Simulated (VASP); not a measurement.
# CsBr: single point with PBEsol

The system is CsBr.

```
CELL_PARAMETERS angstrom
4.17885 0.00000 0.00000
0.00000 4.17885 0.00000
0.00000 0.00000 4.28600
ATOMIC_POSITIONS crystal
Cs 0.00000 0.00000 0.00000
Br 0.50000 0.50000 0.50000
```

| Item | Value |
| --- | --- |
| Program | VASP 6.6.1 |
| Task | single point |
| Functional | PBEsol |
| Potentials or basis | VASP PAW PBE potentials, release 64 (Cs_sv, Br) |
| Cutoff | 500 eV |
| k mesh | 4 × 4 × 4 |
| Occupations | gaussian, width 0.01 eV |
| Spin | no spin polarisation |
| Dipole correction | no |
| Further INCAR settings | ALGO = Normal; EDIFF = 1e-06; NBANDS = 15 |

```
Pressure               : 0.4 GPa
Band gap on the k mesh : 4.46 eV, direct
```

Stress tensor (GPa, compression positive):
```
0.60 0.00 0.00
0.00 0.60 0.00
0.00 0.00 0.01
```

Levels at points of the mesh, in eV from the valence-band top:
```tsv
k point	band 4	band 5	band 6	band 7	band 8	band 9	band 10	band 11	band 12	band 13
(0.00, 0.00, 0.00)	-6.27	-6.27	-0.09	0.00	0.00	4.46	4.67	4.71	9.14	9.14
(0.50, 0.00, 0.00)	-6.19	-6.14	-1.53	-0.39	-0.24	5.81	7.47	7.86	8.12	8.91
(0.50, 0.50, 0.00)	-7.01	-6.10	-0.66	-0.66	-0.12	5.15	5.23	6.99	6.99	11.46
(0.00, 0.00, 0.50)	-6.15	-6.15	-1.51	-0.27	-0.27	5.73	7.28	7.80	8.16	9.14
(0.50, 0.00, 0.50)	-6.95	-6.07	-0.66	-0.61	-0.02	5.09	5.42	7.18	7.29	11.25
(0.50, 0.50, 0.50)	-6.80	-6.70	-1.40	-1.40	-1.37	8.29	8.53	8.53	9.12	9.31
```

It took 7.7 s on 1 thread of Intel(R) Xeon(R) 6975P-C (Granite Rapids), on a shared host, peak memory 0.17 GiB.

Caveat: the PAW data sets were made with another functional, which shifts forces and pressure a little; spin-orbit coupling is left out, which moves the levels of the heavy elements. A hybrid or GW would open this gap; PBEsol tends to underestimate it.
